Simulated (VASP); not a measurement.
# In16B (a cell with a defect) in VASP: relaxation of the atoms with PBEsol

Aim: the relaxation of the atoms of In16B (a cell with a defect) with PBEsol.

Everything below comes from runs of VASP 6.6.1. Logs are shortened: lines on timing, memory, paths and dates and some standing lists are left out, and cuts for length are marked.

### Step 1. The cell of the first run

The cell holds a defect, 17 atoms: a = 6.430 Å, b = 6.430 Å, c = 9.864 Å, α = 90.00°, β = 90.00°, γ = 90.00°.

### Step 2. Relaxation of the atoms, PBEsol

The input, INCAR:

```
SYSTEM = In16B
ALGO = Normal ; EDIFF = 1E-6
EDIFFG = -0.08 ; ENCUT = 520
GGA = PS ; IBRION = 2
ISIF = 2 ; ISMEAR = -1
LASPH = .TRUE. ; LCHARG = .FALSE.
LREAL = Auto ; LWAVE = .FALSE.
NELM = 80 ; NSW = 45
PREC = Accurate ; SIGMA = 0.15
```

The input, KPOINTS:

```
k-points
0
G
  2 2 1
  0 0 0
```

The input, POSCAR:

```
In16B
1.0
    6.4300000000      0.0000000000      0.0000000000
    0.0000000000      6.4300000000      0.0000000000
    0.0000000000      0.0000000000      9.8640000000
In B
16 1
Direct
    0.0000000000      0.0000000000      0.0000000000
    0.5000000000      0.0000000000      0.0000000000
    0.0000000000      0.5000000000      0.0000000000
    0.0000000000      0.0000000000      0.5000000000
    0.2500000000      0.2500000000      0.2500000000
    0.5000000000      0.5000000000      0.0000000000
    0.5000000000      0.0000000000      0.5000000000
    0.7500000000      0.2500000000      0.2500000000
    0.0000000000      0.5000000000      0.5000000000
    0.2500000000      0.7500000000      0.2500000000
    0.2500000000      0.2500000000      0.7500000000
    0.5000000000      0.5000000000      0.5000000000
    0.7500000000      0.7500000000      0.2500000000
    0.7500000000      0.2500000000      0.7500000000
    0.2500000000      0.7500000000      0.7500000000
    0.7500000000      0.7500000000      0.7500000000
    0.2527918000      0.7518023000      0.0135428000
```

Potentials or basis: VASP PAW PBE potentials, release 64 (In_d, B).

Run with:

```console
cat potpaw_PBE.64/In_d/POTCAR potpaw_PBE.64/B/POTCAR > POTCAR
mpirun -np 2 vasp_std > vasp.out
```

OUTCAR:

```text
SYSTEM = In16B
   EDIFF = 1E-6
   EDIFFG = -0.08
   ENCUT = 520
   GGA = PS
   IBRION = 2
   ISIF = 2
   ISMEAR = -1
   LASPH = .TRUE.
   LREAL = Auto
   NELM = 80
   NSW = 45
   PREC = Accurate

 ion  position               nearest neighbor table
   1  0.000  0.000  0.000-  17 2.28   3 3.21   2 3.21   3 3.21   2 3.21  11 3.35  13 3.35  14 3.35
                            15 3.35  16 3.35   5 3.35   8 3.35  10 3.35
   2  0.500  0.000  0.000-  17 2.26   6 3.21   1 3.21   6 3.21   1 3.21  11 3.35  13 3.35  14 3.35
                            15 3.35  16 3.35   5 3.35   8 3.35  10 3.35
   3  0.000  0.500  0.000-  17 2.30   6 3.21   1 3.21   1 3.21   6 3.21  11 3.35  13 3.35  14 3.35
                            15 3.35  16 3.35   5 3.35   8 3.35  10 3.35
   4  0.000  0.000  0.500-   7 3.21   9 3.21   9 3.21   7 3.21  10 3.35  11 3.35  13 3.35  14 3.35
                            15 3.35  16 3.35   8 3.35   5 3.35
   5  0.250  0.250  0.250-   8 3.21  10 3.21  10 3.21   8 3.21   6 3.35   7 3.35   1 3.35   9 3.35
                             2 3.35  12 3.35   3 3.35   4 3.35
   6  0.500  0.500  0.000-  17 2.27   3 3.21   2 3.21   2 3.21   3 3.21  11 3.35  13 3.35  14 3.35
                            15 3.35  16 3.35   5 3.35   8 3.35  10 3.35
   7  0.500  0.000  0.500-   4 3.21  12 3.21  12 3.21   4 3.21  11 3.35   5 3.35  13 3.35  14 3.35
                            15 3.35  16 3.35   8 3.35  10 3.35
   8  0.750  0.250  0.250-   5 3.21  13 3.21  13 3.21   5 3.21   1 3.35   6 3.35   7 3.35   9 3.35
                            12 3.35   2 3.35   3 3.35   4 3.35
   9  0.000  0.500  0.500-   4 3.21  12 3.21   4 3.21  12 3.21  11 3.35   5 3.35  13 3.35  14 3.35
                            15 3.35  16 3.35   8 3.35  10 3.35
  10  0.250  0.750  0.250-  17 2.33  13 3.21   5 3.21   5 3.21  13 3.21   6 3.35   7 3.35   9 3.35
                            12 3.35   2 3.35   3 3.35   4 3.35   1 3.35
  11  0.250  0.250  0.750-  14 3.21  15 3.21  15 3.21  14 3.21   6 3.35   7 3.35   9 3.35  12 3.35
                             1 3.35   2 3.35   3 3.35   4 3.35
  12  0.500  0.500  0.500-   7 3.21   9 3.21   7 3.21   9 3.21  10 3.35  11 3.35  13 3.35  14 3.35
                            15 3.35  16 3.35   8 3.35   5 3.35
  13  0.750  0.750  0.250-   8 3.21  10 3.21   8 3.21  10 3.21   6 3.35   7 3.35   1 3.35   9 3.35
                             2 3.35  12 3.35   3 3.35   4 3.35
  14  0.750  0.250  0.750-  11 3.21  16 3.21  16 3.21  11 3.21   6 3.35   7 3.35   9 3.35   1 3.35
                            12 3.35   2 3.35   3 3.35   4 3.35
  15  0.250  0.750  0.750-  17 2.60  16 3.21  11 3.21  11 3.21  16 3.21   7 3.35   9 3.35   1 3.35
                            12 3.35   2 3.35   3 3.35   4 3.35   6 3.35
  16  0.750  0.750  0.750-  14 3.21  15 3.21  14 3.21  15 3.21   6 3.35   7 3.35   9 3.35  12 3.35
                             1 3.35   2 3.35   3 3.35   4 3.35
  17  0.253  0.752  0.014-   2 2.26   6 2.27   1 2.28   3 2.30  10 2.33  15 2.60

  LATTYP: Found a simple tetragonal cell.
 ALAT       =     6.4300000000
 C/A-ratio  =     1.5340590980

  Lattice vectors:

 A1 = (   6.4300000000,   0.0000000000,   0.0000000000)
 A2 = (   0.0000000000,   6.4300000000,   0.0000000000)
 A3 = (   0.0000000000,   0.0000000000,   9.8640000000)

Analysis of symmetry for initial positions (statically):
=====================================================================
 Subroutine PRICEL returns:
 Original cell was already a primitive cell.

 Routine SETGRP: Setting up the symmetry group for a
 simple tetragonal supercell.

 Subroutine GETGRP returns: Found  1 space group operations
 (whereof  1 operations were pure point group operations)
 out of a pool of 16 trial point group operations.

The static configuration has the point symmetry C_1 .

Analysis of symmetry for dynamics (positions and initial velocities):
=====================================================================
 Subroutine PRICEL returns:
 Original cell was already a primitive cell.

 Routine SETGRP: Setting up the symmetry group for a
 simple tetragonal supercell.

 Subroutine GETGRP returns: Found  1 space group operations
 (whereof  1 operations were pure point group operations)
 out of a pool of 16 trial point group operations.

The dynamic configuration has the point symmetry C_1 .

 Subroutine INISYM returns: Found  1 space group operations
 (whereof  1 operations are pure point group operations),
 and found     1 'primitive' translations

----------------------------------------------------------------------------------------

                                     Primitive cell

  volume of cell :     407.8261

  direct lattice vectors                    reciprocal lattice vectors
     6.430000000  0.000000000  0.000000000     0.155520995  0.000000000  0.000000000
     0.000000000  6.430000000  0.000000000     0.000000000  0.155520995  0.000000000
     0.000000000  0.000000000  9.864000000     0.000000000  0.000000000  0.101378751

  length of vectors
     6.430000000  6.430000000  9.864000000     0.155520995  0.155520995  0.101378751

  position of ions in fractional coordinates (direct lattice)
     0.000000000  0.000000000  0.000000000
     0.500000000  0.000000000  0.000000000
     0.000000000  0.500000000  0.000000000
     0.000000000  0.000000000  0.500000000
     0.250000000  0.250000000  0.250000000
     0.500000000  0.500000000  0.000000000
[... 9 lines left out ...]
     0.750000000  0.750000000  0.750000000
     0.252791800  0.751802300  0.013542800

  ion indices of the primitive-cell ions
   primitive index   ion index
                 1           1
                 2           2
                 3           3
                 4           4
                 5           5
                 6           6
[... 9 lines left out ...]
                16          16
                17          17

----------------------------------------------------------------------------------------

 KPOINTS: k-points

Automatic generation of k-mesh.
 Grid dimensions read from file:
 generate k-points for:    2    2    1

 Generating k-lattice:

  Cartesian coordinates                     Fractional coordinates (reciprocal lattice)
     0.077760498  0.000000000  0.000000000     0.500000000  0.000000000  0.000000000
     0.000000000  0.077760498  0.000000000     0.000000000  0.500000000  0.000000000
     0.000000000  0.000000000  0.101378751     0.000000000  0.000000000  1.000000000

  Length of vectors
     0.077760498  0.077760498  0.101378751

  Shift w.r.t. Gamma in fractional coordinates (k-lattice)
     0.000000000  0.000000000  0.000000000

 Subroutine IBZKPT returns following result:
 ===========================================

 Found      4 irreducible k-points:

 Following reciprocal coordinates:
            Coordinates               Weight
  0.000000  0.000000  0.000000      1.000000
  0.500000  0.000000  0.000000      1.000000
  0.000000  0.500000  0.000000      1.000000
  0.500000  0.500000  0.000000      1.000000
   k-points           NKPTS =      4   k-points in BZ     NKDIM =      4   number of bands    NBANDS=    126
   number of dos      NEDOS =    301   number of ions     NIONS =     17
   total plane-waves  NPLWV = 184320
   dimension x,y,z NGX =    48 NGY =   48 NGZ =   80
   dimension x,y,z NGXF=    96 NGYF=   96 NGZF=  160
   ions per type =              16   1
   NGX,Y,Z   is equivalent  to a cutoff of  12.41, 12.41, 13.48 a.u.
   NGXF,Y,Z  is equivalent  to a cutoff of  24.82, 24.82, 26.97 a.u.
 SYSTEM =  In16B
   PREC   = accura    normal or accurate (medium, high low for compatibility)
   ISTART =      0    job   : 0-new  1-cont  2-samecut
   ICHARG =      2    charge: 1-file 2-atom 10-const
   ISPIN  =      1    spin polarized calculation?
   LNONCOLLINEAR =      F non collinear calculations
   LSORBIT =      F    spin-orbit coupling
   LASPH  =      T    aspherical Exc in radial PAW
   ENCUT  =  520.0 eV  38.22 Ry    6.18 a.u.  11.96 11.96 18.34*2*pi/ulx,y,z
   NELM   =     80;   NELMIN=  2; NELMDL= -5     # of ELM steps
   EDIFF  = 0.1E-05   stopping-criterion for ELM
   LREAL  =      T    real-space projection
   EDIFFG = -.8E-01   stopping-criterion for IOM
   NSW    =     45    number of steps for IOM
   IBRION =      2    ionic relax: 0-MD 1-quasi-New 2-CG
   NFREE  =      1    steps in history (QN), initial steepest desc. (CG)
   ISIF   =      2    stress and relaxation
   ISYM   =      2    0-nonsym 1-usesym 2-fastsym
   POTIM  = 0.5000    time-step for ionic-motion
   TEBEG  =    0.0;   TEEND  =   0.0 temperature during run
   PSTRESS=    0.0 pullay stress
   NELECT =     211.0000    total number of electrons
   NUPDOWN=      -1.0000    fix difference up-down
   EMIN   =  10.00;   EMAX   =-10.00  energy-range for DOS
   EFERMI =   0.00;   METHOD = LEGACY
   ISMEAR =    -1;   SIGMA  =   0.15  broadening in eV -4-tet -1-fermi 0-gaus
   EFERMI_NEDOS =   21; number of points for ismear=-14 and -15
   IALGO  =     38    algorithm
   IMIX   =      4    mixing-type and parameters
     AMIX     =   0.40;   BMIX     =  1.00
     AMIX_MAG =   1.60;   BMIX_MAG =  1.00
  volume/ion in A,a.u.               =      23.99       161.89
  Fermi-wavevector in a.u.,A,eV,Ry     =   1.314248  2.483569 23.500632  1.727248
  Thomas-Fermi vector in A             =   2.444514
   LORBIT       =      0    0 simple, 1 ext, 2 COOP (PROOUT), +10 PAW based schemes
   GGA     = PS    functional components
   LHFCALC =     F    Hartree Fock is set to
   AEXX    =    0.0000 exact exchange contribution
   IVDW    =     0    specifies the selected vdW correction
   LEPSILON=     F    determine dielectric tensor
   LRPA    =     F    only Hartree local field effects (RPA)
 conjugate gradient relaxation of ions
 non-spin polarized calculation
  energy-cutoff  :      520.00
  volume of cell :      407.83
 maximum number of plane-waves:     11000
 NGX is ok and might be reduce to    48

--------------------------------------- Ionic step        1  -------------------------------------------

 number of electron     211.0000001 magnetization

 Free energy of the ion-electron system (eV)
  ---------------------------------------------------
  ext. energy  EPLUGINS =         0.00000000
  ---------------------------------------------------
  free energy    TOTEN  =       -52.17051605 eV

  energy without entropy =      -51.70709552  energy(sigma->0) =      -51.93880579

------------------------ aborting loop because EDIFF is reached ----------------------------------------

  FORCE on cell =-STRESS in cart. coord.  units (eV):
  Direction    XX          YY          ZZ          XY          YZ          ZX
  --------------------------------------------------------------------------------------
  -------------------------------------------------------------------------------------
  Total        3.3705251      3.3735973     10.7385890      0.0129901     -0.0298959     -0.0466349
  in kB       13.2413766     13.2534459     42.1874031      0.0510328     -0.1174483     -0.1832090
  external PRESSURE =      22.8940752 kB  Pullay stress =       0.0000000 kB
[... 344 lines left out ...]
--------------------------------------- Ionic step        8  -------------------------------------------

 number of electron     211.0000029 magnetization

 Free energy of the ion-electron system (eV)
  ---------------------------------------------------
  ext. energy  EPLUGINS =         0.00000000
  ---------------------------------------------------
  free energy    TOTEN  =       -52.54068526 eV

  energy without entropy =      -52.16100407  energy(sigma->0) =      -52.35084467

 E-fermi :   8.1183     XC(G=0): -10.6333

 val. band max:        8.0046906754   @ k =   0.0000   0.5000   0.0000
 cond. band min:       8.1944342954   @ k =   0.0000   0.0000   0.0000
 fundamental gap:      0.1897436200
 Fermi energy:         8.1182502017

 k-point     1 :       0.0000    0.0000    0.0000
  band No.  band energies     occupation
      1      -7.0553      2.00000
      2      -6.9845      2.00000
      3      -6.9845      2.00000
      4      -6.9737      2.00000
      5      -6.9563      2.00000
      6      -6.9451      2.00000
[... 109 lines left out ...]
    116       9.3630      0.00050
    117       9.5564      0.00014

 k-point     2 :       0.5000    0.0000    0.0000
  band No.  band energies     occupation
      1      -6.9705      2.00000
      2      -6.9190      2.00000
      3      -6.9155      2.00000
      4      -6.9042      2.00000
      5      -6.8968      2.00000
      6      -6.8850      2.00000
[... 109 lines left out ...]
    116      10.3034      0.00000
    117      10.3781      0.00000

 k-point     3 :       0.0000    0.5000    0.0000
  band No.  band energies     occupation
      1      -6.9705      2.00000
      2      -6.9190      2.00000
      3      -6.9156      2.00000
      4      -6.9042      2.00000
      5      -6.8968      2.00000
      6      -6.8850      2.00000
[... 109 lines left out ...]
    116      10.3032      0.00000
    117      10.3781      0.00000

 k-point     4 :       0.5000    0.5000    0.0000
  band No.  band energies     occupation
      1      -6.8995      2.00000
      2      -6.8445      2.00000
      3      -6.8444      2.00000
      4      -6.8420      2.00000
      5      -6.8286      2.00000
      6      -6.8143      2.00000
[... 109 lines left out ...]
    116       9.7840      0.00003
    117       9.8501      0.00002
 [bands above 117 left out]

------------------------ aborting loop because EDIFF is reached ----------------------------------------

  FORCE on cell =-STRESS in cart. coord.  units (eV):
  Direction    XX          YY          ZZ          XY          YZ          ZX
  --------------------------------------------------------------------------------------
  -------------------------------------------------------------------------------------
  Total        1.4883478      1.4824815      8.9692505     -0.0129038      0.0110350      0.0096927
  in kB        5.8470932      5.8240469     35.2364159     -0.0506936      0.0433518      0.0380787
  external PRESSURE =      15.6358520 kB  Pullay stress =       0.0000000 kB
[... 32 lines left out ...]
  FREE ENERGIE OF THE ION-ELECTRON SYSTEM (eV)
  ---------------------------------------------------
  free  energy   TOTEN  =       -52.5406852600 eV

  energy  without entropy=      -52.1610040737  energy(sigma->0) =      -52.35084467

 reached required accuracy - stopping structural energy minimisation
```

Wall time 14 min (2 MPI ranks of Intel Xeon Platinum 8259CL at 2.50GHz (Skylake/Cascade Lake), shared host); peak memory 0.35 GiB.

What came out:

- Free energy: -52.5407 eV
- Energy gained by relaxing: 21.8 meV/atom
- Ionic steps: 8
- Pressure after relaxing: 1.6 GPa
- Largest force after relaxing: 0.061 eV/Å
- Band gap on the k mesh: zero (an odd number of electrons rules out a gap without spin polarisation)

Forces on the atoms (eV/Å):
```
In   0.000  0.005  0.003
In  -0.016 -0.017  0.001
In  -0.013 -0.015  0.000
In   0.007 -0.009  0.002
In   0.003 -0.001 -0.011
In  -0.001  0.001  0.004
In  -0.009 -0.008  0.005
In   0.006  0.004 -0.032
In   0.013  0.014 -0.003
In   0.012  0.010  0.030
In  -0.002 -0.002  0.007
In  -0.011  0.009  0.003
In   0.000  0.003 -0.013
In  -0.001  0.002  0.061
In  -0.003 -0.004 -0.058
In   0.004 -0.002  0.011
B    0.011  0.009 -0.011
```

Stress tensor (GPa, compression positive):
```
 0.58 -0.01  0.00
-0.01  0.58  0.00
 0.00  0.00  3.52
```

The path:
| step | energy change (eV) | largest force (eV/Å) | pressure (GPa) |
| --- | --- | --- | --- |
| 1 | 0.0000 | 1.2470 | 2.29 |
| 2 | -0.2364 | 0.5049 | 1.86 |
| 3 | -0.3265 | 0.2445 | 1.50 |
| 4 | -0.3448 | 0.1513 | 1.47 |
| 5 | -0.3625 | 0.1489 | 1.52 |
| 6 | -0.3676 | 0.1118 | 1.51 |
| 7 | -0.3680 | 0.1050 | 1.55 |
| 8 | -0.3702 | 0.0613 | 1.56 |

Final structure:
```cif
data_structure
_symmetry_space_group_name_H-M 'P 1'
_symmetry_Int_Tables_number 1
_cell_length_a 6.4300
_cell_length_b 6.4300
_cell_length_c 9.8640
_cell_angle_alpha 90.000
_cell_angle_beta 90.000
_cell_angle_gamma 90.000
_cell_volume 407.83
loop_
_atom_site_label
_atom_site_type_symbol
_atom_site_fract_x
_atom_site_fract_y
_atom_site_fract_z
_atom_site_occupancy
In1 In 0.98946 0.01080 0.00019 1
In2 In 0.51143 0.01142 0.00011 1
In3 In 0.98977 0.48977 0.00017 1
In4 In 0.98927 0.01089 0.50011 1
In5 In 0.24987 0.24976 0.24463 1
In6 In 0.51101 0.48928 0.00019 1
In7 In 0.51096 0.01093 0.50012 1
In8 In 0.75008 0.25005 0.24887 1
In9 In 0.98933 0.48932 0.50010 1
In10 In 0.25006 0.75004 0.25866 1
In11 In 0.24978 0.24984 0.75411 1
In12 In 0.51093 0.48925 0.50010 1
In13 In 0.74978 0.74986 0.24458 1
In14 In 0.75022 0.25017 0.75105 1
In15 In 0.25025 0.75019 0.75009 1
In16 In 0.74994 0.74979 0.75412 1
B1 B 0.25064 0.75044 0.00633 1
```

Caveat: the k points lie up to 0.64 Å⁻¹ apart, too coarse for converged energies and pressures of a metal; the PAW data sets were made with another functional, which shifts forces and pressure a little; spin-orbit coupling is left out, which moves the levels of the heavy elements; the relaxation stopped at a loose force limit of 0.08 eV/Å, so its end isn't a converged minimum.

The gap in the log of VASP goes by the Fermi energy; the results here count the filled bands.